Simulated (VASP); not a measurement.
Input of a VASP 6.6.1 run:

Contents of INCAR:

```
PREC = Accurate
ENCUT = 400
EDIFF = 1E-6
ISMEAR = 0
SIGMA = 0.03
LREAL = False
LASPH = True
NELM = 120
ALGO = Normal
ISIF = 2
LWAVE = False
LCHARG = False
LDIPOL = True
IDIPOL = 3
DIPOL = 0.5 0.5 0.280
GGA = PS
IVDW = 12
NBANDS = 27
GGA_COMPAT = False
NELMDL = -8
```

KPOINTS

```
Automatic mesh
0
Gamma
  12 12 1
```

File POSCAR:

```
InSe
1.0
    3.9499754718      0.0000000000      0.0000000000
   -1.9749877359      3.4207791029      0.0000000000
    0.0000000000      0.0000000000     34.5200000026
Se In
2 2
Direct
    0.6666666667      0.3333333333      0.2028583862
    0.6666666667      0.3333333333      0.3579759128
    0.3333333333      0.6666666667      0.2405375078
    0.3333333333      0.6666666667      0.3202967911
```

Potentials or basis: VASP PAW PBE potentials, release 64 (Se, In_d).

Launch:

```sh
$ cat potpaw_PBE.64/Se/POTCAR potpaw_PBE.64/In_d/POTCAR > POTCAR
$ mpirun -np 1 vasp_std > vasp.out
```

(1) Predict the largest force.

(2) What does it give for the dispersion energy per atom?

(3) Estimate the band gap on the k mesh.

Results:

(1) 0.021 eV/Å.

(2) -0.209 eV.

(3) 1.83 eV (least direct gap 1.92 eV).

Caveat: the PAW data sets were made with another functional, which shifts forces and pressure a little; spin-orbit coupling is left out, which moves the levels of the heavy elements.

Timing: the PBEsol+D3(BJ) single point behind this (4 atoms in its input) took 11 min of wall time on one MPI rank of Intel Xeon 8481C. The host was shared, so the time is rough.
